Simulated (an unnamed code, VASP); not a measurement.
One calculation of Al4Cu, two programs

```
Al Cu
1.0
     0.00000    3.70583    3.70583
     3.70583    0.00000    3.70583
     3.70583    3.70583    0.00000
Al Cu
4 1
Direct
  0.62559 0.62559 0.62559
  0.62559 0.62559 0.12323
  0.62559 0.12323 0.62559
  0.12323 0.62559 0.62559
  0.25000 0.25000 0.25000
```

Alike in both runs: functional PBE; k mesh 4 × 4 × 4; occupations gaussian, width 0.1 eV; no spin polarisation.

The unnamed code relaxed the structure, and its values are those at the end. VASP's run is a single point on that final structure, the one shown.

```csv
,VASP,unnamed code
version,VASP 6.6.1,unnamed code
potentials or method,"VASP PAW PBE potentials, release 64 (Al, Cu)","scalar-relativistic, plane waves, PAW"
plane-wave cutoff (eV),520,420
valence electrons in the cell,23,31
```

```tsv
	VASP	unnamed code	unnamed code less VASP
gap on the k mesh at the Fermi level (eV)	none	none	-
pressure (GPa)	0.0	-0.1	-0.10
```

A gap of «none» marks a metal or a gap that the smearing closes. With one functional, cell and mesh, what is left measures potentials, basis and numerics. VASP's potentials hold 23 valence electrons a cell and the unnamed code's 31, so a difference there can come from the potentials and not from the codes.

The k mesh is coarse, so the values compare programs but aren't converged.

Time and hardware:

|  | unnamed code | VASP |
| --- | --- | --- |
| wall time | 28 s | not given |
| run on | 1 thread | 1 core |
| processor | Arm Neoverse V2 | Intel Xeon 8259CL |
| launch command | `dft run input.yaml --threads 1 --pin off --max-ram 2560MiB --backend cpu --events-out ev --progress --plain --runs-dir out` | `mpirun -np 1 vasp_std > vasp.out` |

Each run was timed once on a host shared with other jobs, which can slow it. The unnamed code's time covers its whole relaxation, of 9 steps. The unnamed code was a development build. These times show the scale of the cost.
